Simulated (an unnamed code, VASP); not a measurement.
## Li5Ru2: VASP beside the unnamed code

```xyz
7
Lattice="4.3832 0.0000 0.0000 -2.1916 3.7959 0.0000 0.0000 0.0000 7.8471" Properties=species:S:1:pos:R:3 pbc="T T T"
Li    0.0000    2.5306    2.4559
Li    2.1916    1.2653    2.4559
Li    2.1916    1.2653    5.3912
Li    0.0000    2.5306    5.3912
Li    0.0000    0.0000    0.0000
Ru    0.0000    2.5306    0.0000
Ru    2.1916    1.2653    0.0000
```

Alike in both runs: functional PBE; k mesh 6 × 6 × 2; occupations gaussian, width 0.1 eV; no spin polarisation.

The unnamed code relaxed the structure, and its values are those at the end. VASP's run is a single point on that final structure, the one shown.

```csv
,VASP,unnamed code
version,VASP 6.6.1,unnamed code
potentials or method,"VASP PAW PBE potentials, release 64 (Li_sv, Ru_pv)","scalar-relativistic, plane waves, PAW"
plane-wave cutoff (eV),750,420
valence electrons in the cell,43,47
```

|  | VASP | unnamed code | unnamed code less VASP |
| --- | --- | --- | --- |
| gap on the k mesh at the Fermi level (eV) | none | none | - |
| pressure (GPa) | -0.1 | -0.1 | +0.09 |

A gap of «none» marks a metal or a gap that the smearing closes. VASP's potentials hold 43 valence electrons a cell and the unnamed code's 47, so a difference there can come from the potentials and not from the codes.

The k mesh is coarse, so the values compare programs but aren't converged.

How long it took:

|  | VASP | unnamed code |
| --- | --- | --- |
| wall time | not given | 47 s |
| run on | 1 core | 1 thread |
| processor | AMD EPYC 7R43 (Zen 3) | Arm Neoverse V1 |
| launch command | `mpirun -np 1 vasp_std > vasp.out` | `dft run input.yaml --threads 1 --pin off --max-ram 2048MiB --backend cpu --events-out ev --progress --plain --runs-dir out` |

Each time is that of a single run on a host shared with other jobs, which can slow it. The unnamed code's time covers its whole relaxation, of 14 steps. The unnamed code was a development build.
